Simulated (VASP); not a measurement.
A run of VASP 6.6.1 is set up as follows.

The input INCAR:

```
  ALGO = Normal
  DIPOL = 0.5 0.5 0.358
  EDIFF = 1E-6
  ENCUT = 400
  GGA = PE
  GGA_COMPAT = False
  IDIPOL = 3
  ISIF = 2
  ISMEAR = 0
  IVDW = 12
  LASPH = True
  LCHARG = True
  LDIPOL = True
  LELF = True
  LREAL = False
  LVACPOTAV = True
  LVHAR = True
  LWAVE = False
  NBANDS = 16
  NELM = 120
  NELMDL = -8
  PREC = Accurate
  SIGMA = 0.05
```

The input KPOINTS:

```
k-points
0
Gamma
  9 9 1
```

Contents of POSCAR:

```
AlAs
1.0
    4.0381638309      0.0000000000      0.0000000000
   -2.0190819154      3.4971524622      0.0000000000
    0.0000000000      0.0000000000     18.4172773539
Al As
2 2
Direct
    0.3333333333      0.6666666667      0.2692384212
    0.2222222222      0.7777777778      0.4716917266
    0.6666666667      0.3333333333      0.2443357894
    0.5555555556      0.4444444444      0.4467890948
```

Potentials or basis: VASP PAW PBE potentials, release 64 (Al, As).

Command:

```bash
$ cat potpaw_PBE.64/Al/POTCAR potpaw_PBE.64/As/POTCAR > POTCAR
$ mpirun -np 1 vasp_std > vasp.out
```

Q: Predict the dispersion energy per atom.

A: -0.194 eV.

Q: What does it give for the largest force?

A: 0.417 eV/Å.

Q: Predict the band gap on the k mesh.

A: 0.72 eV (least direct gap 0.75 eV).

Forces in eV/Å, atoms in the order of the input:
```
Al   0.002 -0.001  0.114
Al   0.108 -0.062  0.154
As   0.250 -0.144 -0.229
As  -0.360  0.208 -0.038
```

Caveat: the cell differs from its parent crystal (layers slid over each other); semilocal functionals underestimate gaps, and a narrow one can read as zero.

Timing: the PBE+D3(BJ) single point behind this (4 atoms in its input) took 3.5 min on one MPI rank of Intel Xeon 8481C. The host was shared with other jobs, which can slow a run.
